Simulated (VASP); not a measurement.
# Si48H20CO in VASP: further runs

Si48H20CO is run at these levels: PBE+D3(BJ); tasks: single point.

Program: VASP 6.6.1. These are calculated values, not measurements. Logs are shortened: lines on timing, memory, paths and dates and some standing lists are left out, and cuts for length are marked.

### Step 1. The cell of the first run

The cell holds a slab with vacuum, 70 atoms: a = 10.862 Å, b = 10.862 Å, c = 23.428 Å, α = 90.00°, β = 90.00°, γ = 90.00°.

### Step 2. Single point, PBE+D3(BJ)

Input file INCAR:

```
ALGO = Normal
EDIFF = 1E-6
ENCUT = 520
GGA = PE
GGA_COMPAT = False
ISIF = 2
ISMEAR = 0
IVDW = 12
LASPH = True
LCHARG = False
LREAL = Auto
LWAVE = False
NBANDS = 152
NELM = 120
NELMDL = -8
PREC = Accurate
SIGMA = 0.03
```

Input file KPOINTS:

```
k-points
0
Gamma
  1 1 1
```

Input file POSCAR:

```
Si48H20CO
1.0
    7.6805940000      7.6805940000      0.0000000000
   -7.6805940000      7.6805940000      0.0000000000
    0.0000000000      0.0000000000     23.4276500000
Si H O C
48 20 1 1
Direct
   -0.3131114500      0.3128360700      0.4094449000
   -0.1848287200     -0.3150816600      0.4093199800
    0.0431521200     -0.0418659600      0.4369998900
    0.3151179000      0.1853773000      0.4092548200
   -0.0383725600     -0.4596595900      0.4386737800
    0.1962340000     -0.1961651800      0.4213841600
    0.4591726100      0.0379222200      0.4389194700
    0.5410488700     -0.5410347700      0.4389955900
   -0.1242945300      0.3893806000      0.3770555800
   -0.1117778600     -0.1253088500      0.3773984000
    0.1257364300      0.1124626200      0.3768734300
    0.3889473900      0.3753398300      0.3771155700
    0.1131632800     -0.3720877600      0.3773033000
    0.3715829600     -0.1126583600      0.3767499900
    0.6105747700      0.1238515000      0.3773921200
    0.6248797200     -0.3887624900      0.3771253300
   -0.0000243700      0.2503766100      0.3243454600
    0.0019462100     -0.2503080600      0.3125988900
    0.2500585500     -0.0015844400      0.3121237300
    0.4998061500      0.2496200700      0.3120427600
    0.2496449100     -0.4995311000      0.3248208000
    0.4995873200     -0.2494652600      0.3248143500
    0.7499213100     -0.0001030500      0.3245807200
    0.7499071900     -0.4998360800      0.3119614600
   -0.1268675900      0.1267562200      0.2647534300
   -0.1229259400     -0.3754871500      0.2566900800
    0.1235124500     -0.1237223700      0.2559491100
    0.3755947500      0.1229930300      0.2564503100
    0.1269209800     -0.6265804400      0.2646874900
    0.3733719000     -0.3732575500      0.2648761000
    0.6268366300     -0.1268999700      0.2647590000
    0.6233848100     -0.6237384700      0.2561647800
   -0.2488050900      0.2487507300      0.2023920500
   -0.2509555700     -0.2488623500      0.2025159900
   -0.0041164400      0.0040364900      0.2025921900
    0.2488529300      0.2511412400      0.2024638500
    0.0038062300     -0.5035136400      0.2028016300
    0.2513778900     -0.2513670300      0.2023736900
    0.5037179200     -0.0039195100      0.2027681000
    0.4958902700     -0.4959638300      0.2026727600
   -0.1250000000      0.3750000000      0.1455080000
   -0.1250000000     -0.1250000000      0.1455080000
    0.1250000000      0.1250000000      0.1455080000
    0.3750000000      0.3750000000      0.1455080000
    0.1250000000     -0.3750000000      0.1455080000
    0.3750000000     -0.1250000000      0.1455080000
    0.6250000000      0.1250000000      0.1455080000
    0.6250000000     -0.3750000000      0.1455080000
   -0.0483720000      0.2983720000      0.1067120000
   -0.2016280000      0.4516280000      0.1067120000
   -0.0483720000     -0.2016280000      0.1067120000
   -0.2016280000     -0.0483720000      0.1067120000
    0.2016280000      0.0483720000      0.1067120000
    0.0483720000      0.2016280000      0.1067120000
    0.4516280000      0.2983720000      0.1067120000
    0.2983720000      0.4516280000      0.1067120000
    0.2016280000     -0.4516280000      0.1067120000
    0.0483720000     -0.2983720000      0.1067120000
    0.4516280000     -0.2016280000      0.1067120000
    0.2983720000     -0.0483720000      0.1067120000
    0.7016280000      0.0483720000      0.1067120000
    0.5483720000      0.2016280000      0.1067120000
    0.7016280000     -0.4516280000      0.1067120000
    0.5483720000     -0.2983720000      0.1067120000
    0.1341025200     -0.1078613600      0.5079634300
    0.4194886500     -0.2297384400      0.5017771200
    0.3523896600     -0.3722100300      0.4897965700
    0.3455088700     -0.3073909300      0.5581547100
    0.2324842200     -0.2319008600      0.4965423700
    0.3454055800     -0.2880702500      0.5126780800
```

Potentials or basis: VASP PAW PBE potentials, release 64 (Si, H, O, C).

Started as:

```console
cat potpaw_PBE.64/Si/POTCAR potpaw_PBE.64/H/POTCAR potpaw_PBE.64/O/POTCAR potpaw_PBE.64/C/POTCAR > POTCAR
mpirun -np 1 vasp_gam > vasp.out
```

OUTCAR:

```text
EDIFF = 1E-6
   ENCUT = 520
   GGA = PE
   ISIF = 2
   ISMEAR = 0
   IVDW = 12
   LASPH = True
   LREAL = Auto
   NELM = 120
   NELMDL = -8
   PREC = Accurate
 IVDW          = 12

 ion  position               nearest neighbor table
   1  0.687  0.313  0.409-  15 2.34   9 2.34   8 2.35  20 3.13  24 3.13
   2  0.815  0.685  0.409-  10 2.33   5 2.34  16 2.34  24 3.12  18 3.12
   3  0.043  0.958  0.437-  11 2.37  10 2.37   6 2.39
   4  0.315  0.185  0.409-  11 2.33  12 2.34   7 2.34  20 3.11  19 3.13
   5  0.962  0.540  0.439-   2 2.34   9 2.38  13 2.38
   6  0.196  0.804  0.421-  69 1.85  13 2.35  14 2.35   3 2.39
   7  0.459  0.038  0.439-   4 2.34  15 2.38  14 2.39
   8  0.541  0.459  0.439-   1 2.35  12 2.38  16 2.38
   9  0.876  0.389  0.377-   1 2.34  17 2.37  24 2.38   5 2.38
  10  0.888  0.875  0.377-   2 2.33   3 2.37  23 2.37  18 2.38
  11  0.126  0.112  0.377-   4 2.33   3 2.37  17 2.37  19 2.38
  12  0.389  0.375  0.377-   4 2.34  21 2.37  20 2.37   8 2.38
  13  0.113  0.628  0.377-  18 2.35   6 2.35  21 2.37   5 2.38
  14  0.372  0.887  0.377-  19 2.34   6 2.35  22 2.37   7 2.39
  15  0.611  0.124  0.377-   1 2.34  23 2.37   7 2.38  20 2.38
  16  0.625  0.611  0.377-   2 2.34  24 2.37  22 2.38   8 2.38
  17  1.000  0.250  0.324-  11 2.37   9 2.37  29 2.38  25 2.38
  18  0.002  0.750  0.313-  27 2.32  26 2.32  13 2.35  10 2.38   2 3.12
  19  0.250  0.998  0.312-  27 2.32  28 2.32  14 2.34  11 2.38   4 3.13
  20  0.500  0.250  0.312-  32 2.33  28 2.33  12 2.37  15 2.38   4 3.11   1 3.13
  21  0.250  0.500  0.325-  13 2.37  12 2.37  30 2.38  29 2.38
  22  0.500  0.751  0.325-  14 2.37  16 2.38  30 2.38  31 2.38
  23  0.750  1.000  0.325-  15 2.37  10 2.37  31 2.38  25 2.38
  24  0.750  0.500  0.312-  32 2.33  26 2.33  16 2.37   9 2.38   2 3.12   1 3.13
  25  0.873  0.127  0.265-  33 2.38  17 2.38  23 2.38  35 2.38
  26  0.877  0.625  0.257-  18 2.32  24 2.33  37 2.33  34 2.33
  27  0.124  0.876  0.256-  19 2.32  18 2.32  35 2.33  38 2.33
  28  0.376  0.123  0.256-  19 2.32  20 2.33  39 2.33  36 2.33
  29  0.127  0.373  0.265-  17 2.38  36 2.38  21 2.38  37 2.38
  30  0.373  0.627  0.265-  38 2.38  22 2.38  21 2.38  40 2.38
[... 19 lines left out ...]
  50  0.798  0.452  0.107-  41 1.49
  51  0.952  0.798  0.107-  42 1.49
  52  0.798  0.952  0.107-  42 1.49
  53  0.202  0.048  0.107-  43 1.49
  54  0.048  0.202  0.107-  43 1.49
[... 8 lines left out ...]
  63  0.702  0.548  0.107-  48 1.49
  64  0.548  0.702  0.107-  48 1.49
  65  0.134  0.892  0.508-
  66  0.419  0.770  0.502-  70 1.06
  67  0.352  0.628  0.490-  70 1.06
  68  0.346  0.693  0.558-  70 1.09
  69  0.232  0.768  0.497-  70 1.42   6 1.85
  70  0.345  0.712  0.513-  66 1.06  67 1.06  68 1.09  69 1.42

  LATTYP: Found a simple tetragonal cell.
 ALAT       =    10.8620002019
 C/A-ratio  =     2.1568449240

  Lattice vectors:

 A1 = (   7.6805940000,   7.6805940000,   0.0000000000)
 A2 = (  -7.6805940000,   7.6805940000,   0.0000000000)
 A3 = (   0.0000000000,   0.0000000000,  23.4276500000)

Analysis of symmetry for initial positions (statically):
=====================================================================
 Subroutine PRICEL returns:
 Original cell was already a primitive cell.

 Routine SETGRP: Setting up the symmetry group for a
 simple tetragonal supercell.

 Subroutine GETGRP returns: Found  1 space group operations
 (whereof  1 operations were pure point group operations)
 out of a pool of 16 trial point group operations.

The static configuration has the point symmetry C_1 .

Analysis of symmetry for dynamics (positions and initial velocities):
=====================================================================
 Subroutine PRICEL returns:
 Original cell was already a primitive cell.

 Routine SETGRP: Setting up the symmetry group for a
 simple tetragonal supercell.

 Subroutine GETGRP returns: Found  1 space group operations
 (whereof  1 operations were pure point group operations)
 out of a pool of 16 trial point group operations.

The dynamic configuration has the point symmetry C_1 .

[... 42 lines left out ...]
   PSTRESS=    0.0 pullay stress
   NELECT =     222.0000    total number of electrons
   NUPDOWN=      -1.0000    fix difference up-down
   EMIN   =  10.00;   EMAX   =-10.00  energy-range for DOS
   EFERMI =   0.00;   METHOD = LEGACY
   ISMEAR =     0;   SIGMA  =   0.03  broadening in eV -4-tet -1-fermi 0-gaus
   EFERMI_NEDOS =   21; number of points for ismear=-14 and -15
   IALGO  =     38    algorithm
   IMIX   =      4    mixing-type and parameters
     AMIX     =   0.40;   BMIX     =  1.00
     AMIX_MAG =   1.60;   BMIX_MAG =  1.00
  volume/ion in A,a.u.               =      39.49       266.47
  Fermi-wavevector in a.u.,A,eV,Ry     =   0.706333  1.334776  6.788039  0.498907
  Thomas-Fermi vector in A             =   1.792086
   LORBIT       =      0    0 simple, 1 ext, 2 COOP (PROOUT), +10 PAW based schemes
   GGA     = PE    functional components
   LHFCALC =     F    Hartree Fock is set to
   AEXX    =    0.0000 exact exchange contribution
   IVDW    =    12    specifies the selected vdW correction
   LEPSILON=     F    determine dielectric tensor
   LRPA    =     F    only Hartree local field effects (RPA)
 non-spin polarized calculation
 Gauss-broadening in eV      SIGMA  =   0.03
  energy-cutoff  :      520.00
  volume of cell :     2764.07
 maximum number of plane-waves:     37192
 NGX is ok and might be reduce to    84

 number of electron     221.9999999 magnetization

 Free energy of the ion-electron system (eV)
  ---------------------------------------------------
  ext. energy  EPLUGINS =         0.00000000
  ---------------------------------------------------
  free energy    TOTEN  =      -329.83161314 eV

  energy without entropy =     -329.83161314  energy(sigma->0) =     -329.83161314

 E-fermi :  -0.9386     XC(G=0):  -4.2170

 val. band max:       -1.1206703512   @ k =   0.0000   0.0000   0.0000
 cond. band min:      -0.7101392491   @ k =   0.0000   0.0000   0.0000
 fundamental gap:      0.4105311021
 Fermi energy:        -0.9386406031

 k-point     1 :       0.0000    0.0000    0.0000
  band No.  band energies     occupation
      1     -21.3127      2.00000
      2     -13.2843      2.00000
      3     -12.5904      2.00000
      4     -11.7476      2.00000
      5     -11.7391      2.00000
      6     -11.6720      2.00000
[... 115 lines left out ...]
    122       1.0315      0.00000
    123       1.0565      0.00000
 [bands above 123 left out]

------------------------ aborting loop because EDIFF is reached ----------------------------------------

 Edisp (eV)  -12.91102

 E8    (eV) :    -5.3516

  FORCE on cell =-STRESS in cart. coord.  units (eV):
  Direction    XX          YY          ZZ          XY          YZ          ZX
  --------------------------------------------------------------------------------------
  -------------------------------------------------------------------------------------
  Total      15.83339     7.95365    -6.62345    -0.39464    -0.49814    -4.12910
  in kB       9.17775     4.61029    -3.83925    -0.22875    -0.28875    -2.39341
  external pressure =        3.32 kB  Pullay stress =        0.00 kB

 VOLUME and BASIS-vectors are now :
 -----------------------------------------------------------------------------
  energy-cutoff  :      520.00
  volume of cell :     2764.07
      direct lattice vectors                 reciprocal lattice vectors
     7.680594000  7.680594000  0.000000000     0.065099132  0.065099132  0.000000000
    -7.680594000  7.680594000  0.000000000    -0.065099132  0.065099132  0.000000000
     0.000000000  0.000000000 23.427650000     0.000000000  0.000000000  0.042684606

 POSITION                                       TOTAL-FORCE (eV/Angst)
 -----------------------------------------------------------------------------------
      2.87295      7.67848      9.59233        -0.002435     -0.005011     -0.063322
      1.00042     11.52158      9.58941         0.092951     -0.154560      0.030592
     -7.02760      7.69047     10.23788         1.345560      0.252531      0.889017
      0.99648      3.84410      9.58788         0.101371      0.133546      0.023443
      3.23573     11.53601     10.27710        -0.025843      0.027023     -0.033083
     -4.66674      7.68112      9.87204         0.998385      0.006962      1.504181
[... 62 lines left out ...]
     -4.11384      7.68507     11.63282        -1.686174     -0.347710     -1.408129
     -2.81512      8.12096     12.01084        -0.891321     -0.578784      0.289216
 -----------------------------------------------------------------------------------
    total drift:                               -0.006259      0.003920      0.016028

  FREE ENERGIE OF THE ION-ELECTRON SYSTEM (eV)
  ---------------------------------------------------
  free  energy   TOTEN  =      -342.7426324104 eV

  energy  without entropy=     -342.7426324104  energy(sigma->0) =     -342.74263241
```

Wall time 36 min (1 thread of Oxide Virtual Turin-like, shared host); peak memory 2 GiB.

Results:

```
Free energy                : -342.7426 eV
Largest force              : 2.224 eV/Å
Dispersion energy per atom : -0.184 eV
```

Forces on the atoms (eV/Å):
```
Si  -0.002 -0.005 -0.063
Si   0.093 -0.155  0.031
Si   1.346  0.253  0.889
Si   0.101  0.134  0.023
Si  -0.026  0.027 -0.033
Si   0.998  0.007  1.504
Si  -0.027 -0.020 -0.046
Si  -0.044  0.010  0.023
Si  -0.032 -0.004  0.003
Si  -0.024 -0.225  0.174
Si  -0.006  0.167  0.131
Si  -0.004 -0.013  0.028
Si  -0.041  0.072 -0.055
Si  -0.045 -0.033 -0.042
Si  -0.040 -0.005  0.007
Si  -0.008  0.017  0.031
Si  -0.065 -0.068  0.040
Si   0.118  0.114  0.044
Si   0.103 -0.087  0.049
Si   0.024 -0.010  0.006
Si  -0.033 -0.025 -0.010
Si  -0.029  0.019 -0.002
Si  -0.090  0.081  0.042
Si   0.016  0.011  0.008
Si   0.006  0.004 -0.006
Si  -0.111 -0.058  0.012
Si   0.006 -0.004  0.000
Si  -0.093  0.050  0.023
Si   0.070  0.045 -0.003
Si  -0.014  0.000  0.003
Si   0.075 -0.052 -0.001
Si   0.007  0.003  0.006
Si  -0.015 -0.003  0.013
Si   0.003 -0.007 -0.016
Si   0.012  0.001 -0.003
Si   0.002  0.001 -0.014
Si   0.005  0.026  0.006
Si   0.004 -0.002 -0.004
Si  -0.004 -0.013  0.005
Si   0.006  0.003 -0.005
Si   0.289  0.013 -0.041
Si  -0.317 -0.014 -0.085
Si  -0.316  0.011 -0.077
Si  -0.317 -0.006 -0.071
Si   0.324  0.017 -0.085
Si   0.331 -0.015 -0.083
Si   0.300 -0.013 -0.054
Si  -0.309  0.010 -0.054
H   -0.276 -0.006 -0.001
H    0.255  0.026  0.091
H   -0.257  0.036  0.086
H    0.282 -0.029 -0.014
H   -0.256 -0.037  0.086
H    0.281  0.026 -0.015
H   -0.256  0.028  0.088
H    0.291 -0.027 -0.008
H   -0.290  0.018 -0.012
H    0.257 -0.032  0.086
H   -0.291 -0.021 -0.013
H    0.256  0.035  0.087
H   -0.278  0.009 -0.005
H    0.255 -0.028  0.091
H   -0.257 -0.028  0.088
H    0.290  0.028 -0.005
H   -1.134 -0.188 -1.294
H    0.368  1.604 -0.271
H    1.185 -0.684 -0.581
H   -0.071 -0.066  0.388
O   -1.686 -0.348 -1.408
C   -0.891 -0.579  0.289
```

Levels at points of the mesh, in eV from the Fermi level:
| k point | band 107 | band 108 | band 109 | band 110 | band 111 | band 112 | band 113 | band 114 | band 115 | band 116 |
| --- | --- | --- | --- | --- | --- | --- | --- | --- | --- | --- |
| (0.00, 0.00, 0.00) | -0.61 | -0.53 | -0.42 | -0.28 | -0.18 | 0.23 | 0.95 | 0.99 | 1.08 | 1.09 |

Caveat: the k points lie up to 0.58 Å⁻¹ apart; there is no dipole correction, which matters where the two faces differ.

[end of part 1 of 2]
